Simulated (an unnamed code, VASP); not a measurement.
**One calculation of Al2Cu, two programs**

```
CELL_PARAMETERS angstrom
4.29004 0.00000 0.00000
-2.14502 3.71528 0.00000
0.00000 0.00000 5.92878
ATOMIC_POSITIONS crystal
Al 0.50000 0.00000 0.50000
Al 0.00000 0.50000 0.50000
Al 0.50000 0.50000 0.50000
Al 0.00000 0.00000 0.50000
Cu 0.33333 0.66667 0.05902
Cu 0.66667 0.33333 0.94098
```

Alike in both runs: task relaxation of cell and atoms; functional PBE; k mesh 6 × 6 × 4; occupations gaussian, width 0.1 eV; no spin polarisation.

|  | VASP | unnamed code |
| --- | --- | --- |
| version | VASP 6.6.1 | unnamed code |
| potentials or method | VASP PAW PBE potentials, release 64 (Al, Cu) | scalar-relativistic, plane waves, PAW |
| plane-wave cutoff (eV) | 600 | 420 |
| valence electrons in the cell | 34 | 50 |

VASP gave:

* gap on the k mesh at the Fermi level, each at its own relaxed structure (eV): none
* relaxed volume (Å³/atom): 17.40
* relaxed length of the cell vector where the two differ most in proportion (Å): 5.471

Problem. Estimate the unnamed code's values.

Solution. gap on the k mesh at the Fermi level, each at its own relaxed structure (eV): none; relaxed volume (Å³/atom): 17.32; relaxed length of the cell vector where the two differ most in proportion (Å): 5.448.

A gap of «none» marks a metal or a gap that the smearing closes. VASP's potentials hold 34 valence electrons a cell and the unnamed code's 50, so a difference there can come from the potentials and not from the codes.

How long it took:

|  | VASP | unnamed code |
| --- | --- | --- |
| wall time | not given | 56 s |
| run on | 1 core | 1 thread |
| processor | Intel Xeon Platinum 8259CL (Skylake/Cascade Lake) | Intel Xeon Platinum 8488C (Sapphire Rapids) |
| launch command | `mpirun -np 1 vasp_std > vasp.out` | `dft run input.yaml --threads 1 --pin off --max-ram 2560MiB --backend cpu --events-out ev --progress --plain --runs-dir out` |

Each time is that of a single run on a host shared with other jobs, which can slow it. The unnamed code's time covers its whole relaxation, of 15 steps. The unnamed code was a development build. These times show the scale of the cost.
